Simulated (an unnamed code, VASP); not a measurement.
# Two plane-wave programs on TiS2

File INCAR:

```
SYSTEM = TiS2
PREC = Accurate
ENCUT = 400
EDIFF = 1E-6
ISMEAR = 0
SIGMA = 0.04
LREAL = .FALSE.
LASPH = .TRUE.
NELM = 120
ALGO = Normal
ISIF = 2
LWAVE = .FALSE.
LCHARG = .FALSE.
LDIPOL = .TRUE.
IDIPOL = 3
DIPOL = 0.5 0.5 0.627
NBANDS = 19
GGA_COMPAT = .FALSE.
NELMDL = -8
```

Contents of KPOINTS:

```
regular mesh
0
G
  12 12 1
  0 0 0
```

POSCAR

```
TiS2
1.0
    3.2835528248      0.0000000000      0.0000000000
   -1.6417764124      2.8436401610      0.0000000000
    0.0000000000      0.0000000000     24.2200000000
S Ti
2 1
Direct
    0.0000000000      0.0000000000      0.5676111382
    0.6666666667      0.3333333333      0.6859834547
    0.3333333333      0.6666666667      0.6267233064
```

Input for the unnamed code:

```yaml
crystal:
  lattice:
    - [3.2835528248, 0.0, 0.0]
    - [-1.6417764124, 2.843640161, 0.0]
    - [0.0, 0.0, 24.22]
  atoms:
    - { symbol: S, position: [0.0, 0.0, 0.5676111382] }
    - { symbol: Ti, position: [0.3333333333, 0.6666666667, 0.6267233064] }
    - { symbol: S, position: [0.6666666667, 0.3333333333, 0.6859834547] }
basis:
  ecutwfc: 420
kpoints:
  mp_grid: { grid: [12, 12, 1] }
hamiltonian:
  xc: lda
scf:
  occupations: { method: gaussian, width: 0.04 }
  n_extra_bands: 7
  max_iter: 160
output:
  forces: true
  eigenvalues: true
efield:
  axis: 3
  dipole_correction: true
```

Alike in both runs: task single point; functional LDA; k mesh 12 × 12 × 1; occupations gaussian, width 0.04 eV; no spin polarisation.

```csv
,VASP,unnamed code
version,VASP 6.6.1,unnamed code
potentials or method,"VASP PAW LDA potentials, release 64 (S, Ti_sv), cutoff 400 eV","scalar-relativistic, plane waves, PAW"
valence electrons in the cell,24,24
```

The unnamed code gave:

| Property | Result |
| --- | --- |
| gap on the k mesh at the Fermi level (eV) | none |
| rms of the force components (eV/Å) | 0.023 |

Task: Which values does VASP return?

Result: gap on the k mesh at the Fermi level (eV): none; rms of the force components (eV/Å): 0.014.

LDA's correlation is that of Perdew and Zunger in VASP and of Perdew and Wang (1992) in the unnamed code. A gap of «none» marks a metal or a gap that the smearing closes.

Time and hardware:

|  | unnamed code | VASP |
| --- | --- | --- |
| wall time | 6.5 s | not given |
| run on | 2 threads | 1 core |
| processor | Arm Neoverse N1 | AMD EPYC 7571 |
| launch command | `dft run input.yaml --threads 2 --pin off --max-ram 5120MiB --backend cpu --events-out ev --progress --plain --runs-dir out` | `mpirun -np 1 vasp_std > vasp.out` |

Each time is that of a single run on a host shared with other jobs, which can slow it. A run may also have computed things that aren't shown. The unnamed code was a development build. These times show the scale of the cost.
